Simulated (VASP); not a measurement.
## GaP: single point with PBE

GaP:

```xyz
2
Lattice="-0.0256 2.7271 2.7271 2.7271 -0.0256 2.7271 2.7271 2.7271 -0.0256" Properties=species:S:1:pos:R:3 pbc="T T T"
Ga   -0.0033   -0.0033   -0.0033
P     1.3604    1.3604    1.3604
```

This cell differs from its parent crystal: epitaxial 111 strain +1.0%.

```json
{
  "Program": "VASP 6.6.1",
  "Task": "single point",
  "Functional": "PBE",
  "Potentials or basis": "VASP PAW PBE potentials, release 64 (Ga_d, P)",
  "Cutoff": "500 eV",
  "k mesh": "4 × 4 × 4",
  "Occupations": "gaussian, width 0.01 eV",
  "Spin": "no spin polarisation",
  "Dipole correction": "no",
  "Further INCAR settings": "ALGO = Normal; EDIFF = 1e-06; NBANDS = 16"
}
```

```
Pressure               : 1.5 GPa
Largest force          : 0.004 eV/Å
Band gap on the k mesh : 1.40 eV, indirect (least direct gap 1.61 eV)
```

Forces on the atoms (eV/Å):
```
Ga  -0.002 -0.002 -0.002
P    0.002  0.002  0.002
```

Stress tensor (GPa, compression positive):
```
1.47 0.62 0.62
0.62 1.47 0.62
0.62 0.62 1.47
```

Levels at points of the mesh, in eV from the valence-band top:
```csv
k point,band 7,band 8,band 9,band 10,band 11,band 12
"(0.00, 0.00, 0.00)",-0.10,-0.10,0.00,1.61,3.74,3.74
"(0.50, 0.00, 0.00)",-6.64,-1.17,-1.12,1.59,4.62,4.69
"(0.50, 0.50, 0.00)",-6.77,-2.76,-2.65,1.57,1.78,10.34
"(0.50, 0.50, 0.50)",-6.60,-1.23,-1.23,1.40,4.56,4.56
```

It took 9.2 s on 1 thread of AMD EPYC 9R45 (Zen 5) (shared host), peak memory 0.12 GiB.

Caveat: the k points lie up to 0.49 Å⁻¹ apart; the cell differs from its parent crystal (epitaxial 111 strain +1.0%). A k mesh can miss the band edges.
